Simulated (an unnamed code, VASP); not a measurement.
GaSb3: VASP beside the unnamed code

```
Ga Sb
1.0
     0.00000    3.62200    4.02042
     3.62200    0.00000    4.02042
     3.62200    3.62200    0.00000
Ga Sb
1 3
Direct
  0.00000 0.00000 0.00000
  0.25000 0.25000 0.25000
  0.75000 0.75000 0.75000
  0.50000 0.50000 0.50000
```

Change from the starting cell: engineering shear strain xz +0.0000, normal strain along z +0.1100.

Alike in both runs: task single point; functional LDA; k mesh 10 × 10 × 10; occupations gaussian, width 0.15 eV; no spin polarisation.

|  | VASP | unnamed code |
| --- | --- | --- |
| version | VASP 6.6.1 | unnamed code |
| potentials or method | VASP PAW LDA potentials, release 64 (Ga_d, Sb), cutoff 520 eV | scalar-relativistic, plane waves, PAW |
| valence electrons in the cell | 28 | 58 |

The unnamed code gave:

- gap on the k mesh at the Fermi level (eV): none
- pressure (GPa): -4.9
- traceless stress, the component that is largest in VASP (GPa): -0.77

Task: What did VASP give for the same quantities?

Result: gap on the k mesh at the Fermi level (eV): none; pressure (GPa): -4.9; traceless stress, the component that is largest in VASP (GPa): -0.81.

LDA's correlation is that of Perdew and Zunger in VASP and of Perdew and Wang (1992) in the unnamed code. A gap of «none» marks a metal or a gap that the smearing closes. VASP's potentials hold 28 valence electrons a cell and the unnamed code's 58, so a difference there can come from the potentials and not from the codes.

Spin-orbit coupling is off throughout.

Time and hardware:

|  | VASP | unnamed code |
| --- | --- | --- |
| wall time | not given | 20 s |
| run on | 1 core | 2 threads |
| processor | Intel Xeon 6975P-C (Granite Rapids) | Arm Neoverse N1 |
| launch command | `mpirun -np 1 vasp_std > vasp.out` | `dft run input.yaml --threads 2 --pin off --max-ram 4096MiB --backend cpu --events-out ev --progress --plain --runs-dir out` |

Each run was timed once on a shared host, so it is rough. A run may also have computed things that aren't shown. The unnamed code was a development build.
